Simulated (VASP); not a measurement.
# MoS2 (P6_3/mmc) in VASP: a series of runs

Runs on MoS2. Level: PBE. Tasks: single point.

All numbers are computed with VASP 6.6.1; they aren't measurements. Logs are shortened: lines on timing, memory, paths and dates and some standing lists are left out, and cuts for length are marked.

**1. The cell of the first run**

It takes space group P6_3/mmc (No. 194, hexagonal). The conventional cell has a = 3.169 Å, b = 3.169 Å, c = 12.324 Å, α = 90.00°, β = 90.00°, γ = 120.00°. Mo (site symmetry -6m2) has 6 S at 2.41 Å and 6 Mo at 3.17 Å within 3.2 Å. Within 3.2 Å of S (site symmetry 3m) lie 3 Mo at 2.41 Å and 7 S at 3.13 to 3.17 Å.

**2. Single point, PBE**

Input file INCAR:

```
SYSTEM = MoS2
  PREC = Accurate
  ENCUT = 500
  EDIFF = 1E-6
  ISMEAR = -1
  SIGMA = 0.25
  LREAL = .False.
  LASPH = .True.
  NELM = 120
  ALGO = Normal
  ISIF = 2
  LWAVE = .False.
  LCHARG = .True.
  GGA = PE
  LELF = .True.
  LVHAR = .True.
  NBANDS = 35
  GGA_COMPAT = .False.
```

Input file KPOINTS:

```
Automatic mesh
0
Gamma
  9 9 2
  0 0 0
```

Input file POSCAR:

```
MoS2
1.0
    3.1690000000      0.0000000000      0.0000000000
   -1.5845000000      2.7444350000      0.0000000000
    0.0000000000      0.0000000000     12.3240000000
Mo S
2 4
Direct
    0.3333333333      0.6666666667      0.2500000000
    0.6666666667      0.3333333333      0.7500000000
    0.3333333333      0.6666666667      0.6230000000
    0.6666666667      0.3333333333      0.1230000000
    0.3333333333      0.6666666667      0.8770000000
    0.6666666667      0.3333333333      0.3770000000
```

Potentials or basis: VASP PAW PBE potentials, release 64 (Mo_sv, S).

Run with:

```sh
$ cat potpaw_PBE.64/Mo_sv/POTCAR potpaw_PBE.64/S/POTCAR > POTCAR
$ mpirun -np 1 vasp_std > vasp.out
```

OUTCAR:

```text
SYSTEM = MoS2
   PREC = Accurate
   ENCUT = 500
   EDIFF = 1E-6
   ISMEAR = -1
   LREAL = .False.
   LASPH = .True.
   NELM = 120
   ISIF = 2
   GGA = PE

 ion  position               nearest neighbor table
   1  0.333  0.667  0.250-   4 2.41   6 2.41   4 2.41   6 2.41   4 2.41   6 2.41
   2  0.667  0.333  0.750-   3 2.41   5 2.41   3 2.41   5 2.41   3 2.41   5 2.41
   3  0.333  0.667  0.623-   2 2.41   2 2.41   2 2.41
   4  0.667  0.333  0.123-   1 2.41   1 2.41   1 2.41
   5  0.333  0.667  0.877-   2 2.41   2 2.41   2 2.41
   6  0.667  0.333  0.377-   1 2.41   1 2.41   1 2.41

  LATTYP: Found a hexagonal cell.
 ALAT       =     3.1690000000
 C/A-ratio  =     3.8889239508

  Lattice vectors:

 A1 = (   3.1690000000,   0.0000000000,   0.0000000000)
 A2 = (  -1.5845000000,   2.7444350000,   0.0000000000)
 A3 = (   0.0000000000,   0.0000000000,  12.3240000000)

Analysis of symmetry for initial positions (statically):
=====================================================================
 Subroutine PRICEL returns:
 Original cell was already a primitive cell.

 Routine SETGRP: Setting up the symmetry group for a
 hexagonal supercell.

 Subroutine GETGRP returns: Found 24 space group operations
 (whereof 12 operations were pure point group operations)
 out of a pool of 24 trial point group operations.

The static configuration has the point symmetry D_3d.
 The point group associated with its full space group is D_6h.

Analysis of symmetry for dynamics (positions and initial velocities):
=====================================================================
 Subroutine PRICEL returns:
 Original cell was already a primitive cell.

 Routine SETGRP: Setting up the symmetry group for a
 hexagonal supercell.

 Subroutine GETGRP returns: Found 24 space group operations
 (whereof 12 operations were pure point group operations)
 out of a pool of 24 trial point group operations.

The dynamic configuration has the point symmetry D_3d.
 The point group associated with its full space group is D_6h.

 Subroutine INISYM returns: Found 24 space group operations
 (whereof 12 operations are pure point group operations),
 and found     1 'primitive' translations

----------------------------------------------------------------------------------------

                                     Primitive cell

  volume of cell :     107.1832

  direct lattice vectors                    reciprocal lattice vectors
     3.169000000  0.000000000  0.000000000     0.315556958  0.182186862  0.000000000
    -1.584500000  2.744435000  0.000000000     0.000000000  0.364373724  0.000000000
     0.000000000  0.000000000 12.324000000     0.000000000  0.000000000  0.081142486

  length of vectors
     3.169000000  3.169000429 12.324000000     0.364373773  0.364373724  0.081142486

  position of ions in fractional coordinates (direct lattice)
     0.333333333  0.666666667  0.250000000
     0.666666667  0.333333333  0.750000000
     0.333333333  0.666666667  0.623000000
     0.666666667  0.333333333  0.123000000
     0.333333333  0.666666667  0.877000000
     0.666666667  0.333333333  0.377000000

  ion indices of the primitive-cell ions
   primitive index   ion index
                 1           1
                 2           2
                 3           3
                 4           4
                 5           5
                 6           6

----------------------------------------------------------------------------------------

 KPOINTS: Automatic mesh

Automatic generation of k-mesh.
 Grid dimensions read from file:
 generate k-points for:    9    9    2

 Generating k-lattice:

  Cartesian coordinates                     Fractional coordinates (reciprocal lattice)
     0.035061884  0.020242985  0.000000000     0.111111111 -0.000000000  0.000000000
     0.000000000  0.040485969  0.000000000     0.000000000  0.111111111  0.000000000
     0.000000000  0.000000000  0.040571243     0.000000000  0.000000000  0.500000000

  Length of vectors
     0.040485975  0.040485969  0.040571243

  Shift w.r.t. Gamma in fractional coordinates (k-lattice)
     0.000000000  0.000000000  0.000000000

 Subroutine IBZKPT returns following result:
 ===========================================

 Found     24 irreducible k-points:

 Following reciprocal coordinates:
            Coordinates               Weight
  0.000000  0.000000  0.000000      1.000000
  0.111111  0.000000  0.000000      6.000000
  0.222222 -0.000000  0.000000      6.000000
  0.333333  0.000000  0.000000      6.000000
  0.444444 -0.000000  0.000000      6.000000
  0.111111  0.111111  0.000000      6.000000
[... 16 lines left out ...]
  0.333333  0.222222  0.500000     12.000000
  0.333333  0.333333  0.500000      2.000000
   k-points           NKPTS =     24   k-points in BZ     NKDIM =     24   number of bands    NBANDS=     35
   number of dos      NEDOS =    301   number of ions     NIONS =      6
   total plane-waves  NPLWV =  51840
   dimension x,y,z NGX =    24 NGY =   24 NGZ =   90
   dimension x,y,z NGXF=    48 NGYF=   48 NGZF=  180
   ions per type =               2   4
   NGX,Y,Z   is equivalent  to a cutoff of  12.59, 12.59, 12.14 a.u.
   NGXF,Y,Z  is equivalent  to a cutoff of  25.18, 25.18, 24.28 a.u.
 SYSTEM =  MoS2
   PREC   = accura    normal or accurate (medium, high low for compatibility)
   ISTART =      0    job   : 0-new  1-cont  2-samecut
   ICHARG =      2    charge: 1-file 2-atom 10-const
   ISPIN  =      1    spin polarized calculation?
   LNONCOLLINEAR =      F non collinear calculations
   LSORBIT =      F    spin-orbit coupling
   LASPH  =      T    aspherical Exc in radial PAW
   ENCUT  =  500.0 eV  36.75 Ry    6.06 a.u.   5.78  5.78 22.47*2*pi/ulx,y,z
   NELM   =    120;   NELMIN=  2; NELMDL= -5     # of ELM steps
   EDIFF  = 0.1E-05   stopping-criterion for ELM
   LREAL  =      F    real-space projection
   EDIFFG = 0.1E-04   stopping-criterion for IOM
   NSW    =      0    number of steps for IOM
   IBRION =     -1    ionic relax: 0-MD 1-quasi-New 2-CG
   NFREE  =      0    steps in history (QN), initial steepest desc. (CG)
   ISIF   =      2    stress and relaxation
   ISYM   =      2    0-nonsym 1-usesym 2-fastsym
   POTIM  = 0.5000    time-step for ionic-motion
   TEBEG  =    0.0;   TEEND  =   0.0 temperature during run
   PSTRESS=    0.0 pullay stress
   NELECT =      52.0000    total number of electrons
   NUPDOWN=      -1.0000    fix difference up-down
   EMIN   =  10.00;   EMAX   =-10.00  energy-range for DOS
   EFERMI =   0.00;   METHOD = LEGACY
   ISMEAR =    -1;   SIGMA  =   0.25  broadening in eV -4-tet -1-fermi 0-gaus
   EFERMI_NEDOS =   21; number of points for ismear=-14 and -15
   IALGO  =     38    algorithm
   IMIX   =      4    mixing-type and parameters
     AMIX     =   0.40;   BMIX     =  1.00
     AMIX_MAG =   1.60;   BMIX_MAG =  1.00
  volume/ion in A,a.u.               =      17.86       120.55
  Fermi-wavevector in a.u.,A,eV,Ry     =   1.286373  2.430893 22.514323  1.654756
  Thomas-Fermi vector in A             =   2.418452
   LORBIT       =      0    0 simple, 1 ext, 2 COOP (PROOUT), +10 PAW based schemes
   GGA     = PE    functional components
   LHFCALC =     F    Hartree Fock is set to
   AEXX    =    0.0000 exact exchange contribution
   IVDW    =     0    specifies the selected vdW correction
   LEPSILON=     F    determine dielectric tensor
   LRPA    =     F    only Hartree local field effects (RPA)
 non-spin polarized calculation
  energy-cutoff  :      500.00
  volume of cell :      107.18
 maximum number of plane-waves:      2739
 NGX is ok and might be reduce to    24

 number of electron      51.9999989 magnetization

 Free energy of the ion-electron system (eV)
  ---------------------------------------------------
  ext. energy  EPLUGINS =         0.00000000
  ---------------------------------------------------
  free energy    TOTEN  =       -43.63363027 eV

  energy without entropy =      -43.53314306  energy(sigma->0) =      -43.58338667

 E-fermi :   7.7017     XC(G=0): -10.8181

 val. band max:        7.4834684288   @ k =   0.0000   0.0000   0.0000
 cond. band min:       8.4593651172   @ k =   0.2222   0.1111   0.0000
 fundamental gap:      0.9758966885
 Fermi energy:         7.7016512560

 k-point     1 :       0.0000    0.0000    0.0000
  band No.  band energies     occupation
      1     -54.0160      2.00000
      2     -54.0160      2.00000
      3     -28.1678      2.00000
      4     -28.1677      2.00000
      5     -27.9452      2.00000
      6     -27.9452      2.00000
[... 27 lines left out ...]
     34       9.9301      0.00027
     35      13.0549      0.00000

 k-point     2 :       0.1111    0.0000    0.0000
  band No.  band energies     occupation
      1     -54.0114      2.00000
      2     -54.0114      2.00000
      3     -28.1587      2.00000
      4     -28.1586      2.00000
      5     -27.9916      2.00000
      6     -27.9916      2.00000
[... 27 lines left out ...]
     34       9.9547      0.00024
     35      13.8706      0.00000

 k-point     3 :       0.2222   -0.0000    0.0000
  band No.  band energies     occupation
      1     -53.9996      2.00000
      2     -53.9996      2.00000
      3     -28.1356      2.00000
      4     -28.1355      2.00000
      5     -28.1078      2.00000
      6     -28.1078      2.00000
[... 27 lines left out ...]
     34      10.5922      0.00002
     35      14.8963      0.00000

 k-point     4 :       0.3333    0.0000    0.0000
  band No.  band energies     occupation
      1     -53.9863      2.00000
      2     -53.9863      2.00000
      3     -28.2374      2.00000
      4     -28.2374      2.00000
      5     -28.1092      2.00000
      6     -28.1091      2.00000
[... 27 lines left out ...]
     34      11.0939      0.00000
     35      14.1529      0.00000

 k-point     5 :       0.4444   -0.0000    0.0000
  band No.  band energies     occupation
      1     -53.9775      2.00000
      2     -53.9775      2.00000
      3     -28.3207      2.00000
      4     -28.3207      2.00000
      5     -28.0919      2.00000
      6     -28.0918      2.00000
[... 638 lines left out ...]
 k-point    22 :       0.2222    0.2222    0.5000
  band No.  band energies     occupation
      1     -53.9804      2.00000
      2     -53.9804      2.00000
      3     -28.2447      2.00000
      4     -28.2447      2.00000
      5     -28.0975      2.00000
      6     -28.0975      2.00000
[... 27 lines left out ...]
     34      11.3826      0.00000
     35      14.7771      0.00000

 k-point    23 :       0.3333    0.2222    0.5000
  band No.  band energies     occupation
      1     -53.9737      2.00000
      2     -53.9737      2.00000
      3     -28.2747      2.00000
      4     -28.2747      2.00000
      5     -28.1261      2.00000
      6     -28.1261      2.00000
[... 27 lines left out ...]
     34      11.4911      0.00000
     35      14.0439      0.00000

 k-point    24 :       0.3333    0.3333    0.5000
  band No.  band energies     occupation
      1     -53.9713      2.00000
      2     -53.9713      2.00000
      3     -28.2365      2.00000
      4     -28.2365      2.00000
      5     -28.1926      2.00000
      6     -28.1926      2.00000
[... 27 lines left out ...]
     34      11.6762      0.00000
     35      14.1710      0.00000

------------------------ aborting loop because EDIFF is reached ----------------------------------------

  FORCE on cell =-STRESS in cart. coord.  units (eV):
  Direction    XX          YY          ZZ          XY          YZ          ZX
  --------------------------------------------------------------------------------------
  -------------------------------------------------------------------------------------
  Total        1.2870734      1.2870738      1.3526944      0.0000000     -0.0000000      0.0000000
  in kB       19.2392002     19.2392072     20.2201044      0.0000000     -0.0000000      0.0000000
  external PRESSURE =      19.5661706 kB  Pullay stress =       0.0000000 kB

 VOLUME and BASIS-vectors are now :
 -----------------------------------------------------------------------------
  energy-cutoff  :      500.00
  volume of cell :      107.18
      direct lattice vectors                 reciprocal lattice vectors
     3.169000000  0.000000000  0.000000000     0.315556958  0.182186862  0.000000000
    -1.584500000  2.744435000  0.000000000     0.000000000  0.364373724  0.000000000
     0.000000000  0.000000000 12.324000000     0.000000000  0.000000000  0.081142486

 POSITION                                       TOTAL-FORCE (eV/Angst)
 -----------------------------------------------------------------------------------
     -0.00000      1.82962      3.08100        -0.000000     -0.000000      0.000000
      1.58450      0.91481      9.24300        -0.000000      0.000000      0.000000
     -0.00000      1.82962      7.67785        -0.000000     -0.000000      0.072304
      1.58450      0.91481      1.51585         0.000000      0.000000      0.072304
     -0.00000      1.82962     10.80815        -0.000000     -0.000000     -0.072304
      1.58450      0.91481      4.64615         0.000000      0.000000     -0.072304
 -----------------------------------------------------------------------------------
    total drift:                                0.000000     -0.000000      0.000000

  FREE ENERGIE OF THE ION-ELECTRON SYSTEM (eV)
  ---------------------------------------------------
  free  energy   TOTEN  =       -43.6336302748 eV

  energy  without entropy=      -43.5331430600  energy(sigma->0) =      -43.58338667
```

It took 70 s on 1 thread of Intel Xeon 8481C, shared host; peak memory 0.25 GiB.

What came out:

```
Free energy            : -43.6336 eV
Pressure               : 2.0 GPa
Largest force          : 0.072 eV/Å
Band gap on the k mesh : 0.98 eV (least direct gap 1.66 eV)
```

Forces on the atoms (eV/Å):
```
Mo   0.000  0.000  0.000
Mo   0.000  0.000  0.000
S    0.000  0.000  0.072
S    0.000  0.000  0.072
S    0.000  0.000 -0.072
S    0.000  0.000 -0.072
```

Caveat: so wide a smearing shifts energies and pressures; this functional lacks dispersion, which binds layers or chains, so the pressure and a relaxed spacing across them are unreliable.

**3. Single point, PBE**

Input file INCAR:

```
SYSTEM = MoS2
PREC     = Accurate       ! precision mode
ENCUT    = 500            ! plane-wave cutoff, eV
EDIFF    = 1E-6           ! SCF threshold, eV
ISMEAR   = -1             ! smearing method
SIGMA    = 0.15           ! smearing width, eV
LREAL    = .FALSE.        ! projectors in reciprocal space
LASPH    = .TRUE.         ! aspherical terms in the spheres
NELM     = 120            ! most SCF steps
ALGO     = Normal         ! electronic algorithm
ISIF     = 2              ! what is computed and relaxed
LWAVE    = .FALSE.        ! write WAVECAR
LCHARG   = .FALSE.        ! write CHGCAR
GGA      = PE             ! functional
NBANDS   = 35             ! bands
GGA_COMPAT= .FALSE.
```

Input file KPOINTS:

```
regular mesh
0
G
  9 9 2
  0 0 0
```

POSCAR is that of step 2.

Potentials or basis: VASP PAW PBE potentials, release 64 (Mo_sv, S).

Run with:

```sh
$ cat potpaw_PBE.64/Mo_sv/POTCAR potpaw_PBE.64/S/POTCAR > POTCAR
$ mpirun -np 1 vasp_std > vasp.out
```

Wall time 65 s (1 thread of Intel Xeon 8481C, shared host); peak memory 0.25 GiB.

Results (log left out):

```
Free energy            : -43.6147 eV
Pressure               : 1.9 GPa
Largest force          : 0.078 eV/Å
Band gap on the k mesh : 0.97 eV (least direct gap 1.66 eV)
```

Forces in eV/Å, atoms in the order of the input:
```
Mo   0.000  0.000  0.000
Mo   0.000  0.000  0.000
S    0.000  0.000  0.078
S    0.000  0.000  0.078
S    0.000  0.000 -0.078
S    0.000  0.000 -0.078
```

Stress tensor (GPa, compression positive):
```
1.75 0.00 0.00
0.00 1.75 0.00
0.00 0.00 2.07
```

Levels at points of the mesh, in eV from the valence-band top:
| k point | band 24 | band 25 | band 26 | band 27 | band 28 | band 29 |
| --- | --- | --- | --- | --- | --- | --- |
| (0.00, 0.00, 0.00) | -1.18 | -1.14 | 0.00 | 2.11 | 2.11 | 2.14 |
| (0.00, 0.00, 0.50) | -2.14 | -0.26 | -0.26 | 2.12 | 2.12 | 2.12 |

Caveat: this functional lacks dispersion, which binds layers or chains, so the pressure and a relaxed spacing across them are unreliable. A k mesh can miss the band edges.
